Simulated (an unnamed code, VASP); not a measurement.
## Li2SiN3: VASP beside the unnamed code

```
Li Si N
1.0
     2.39834    1.38468    2.50633
    -2.39834    1.38468    2.50633
     0.00000   -2.76936    2.50633
Li Si N
2 1 3
Direct
  0.64518 0.64518 0.64518
  0.35482 0.35482 0.35482
  0.00000 0.00000 0.00000
  0.00000 0.50000 0.00000
  0.50000 0.00000 0.00000
  0.00000 0.00000 0.50000
```

Change from the starting cell: species swapped into the Sm2GeRu3 type (R-3m, No. 166).

Alike in both runs: functional PBE; k mesh 12 × 12 × 12; occupations gaussian, width 0.1 eV; no spin polarisation.

The unnamed code relaxed the structure, and its values are those at the end. VASP's run is a single point on that final structure, the one shown.

```csv
,VASP,unnamed code
version,VASP 6.6.1,unnamed code
potentials or method,"VASP PAW PBE potentials, release 64 (Li_sv, Si, N)","scalar-relativistic, plane waves, PAW"
plane-wave cutoff (eV),520,420
valence electrons in the cell,25,25
```

|  | VASP | unnamed code | unnamed code less VASP |
| --- | --- | --- | --- |
| gap on the k mesh at the Fermi level (eV) | none | none | - |
| rms of the force components (eV/Å) | 0.010 | 0.000 | -0.0102 |

A gap of «none» marks a metal or a gap that the smearing closes.

Noted on VASP's run: the cutoff is under 1.25 times that of the potentials, so the pressure is a little rough.

Time and hardware:

- unnamed code: 128 s of wall time on 1 thread of an Intel Xeon at 2.5 GHz (Skylake/Cascade Lake), started by `dft run input.yaml --threads 1 --pin off --max-ram 2560MiB --backend cpu --events-out ev --progress --plain --runs-dir out`.

Each time is that of a single run on a host shared with other jobs, which can slow it. The unnamed code's time covers its whole relaxation, of 5 steps. The unnamed code was a development build. These times show the scale of the cost.
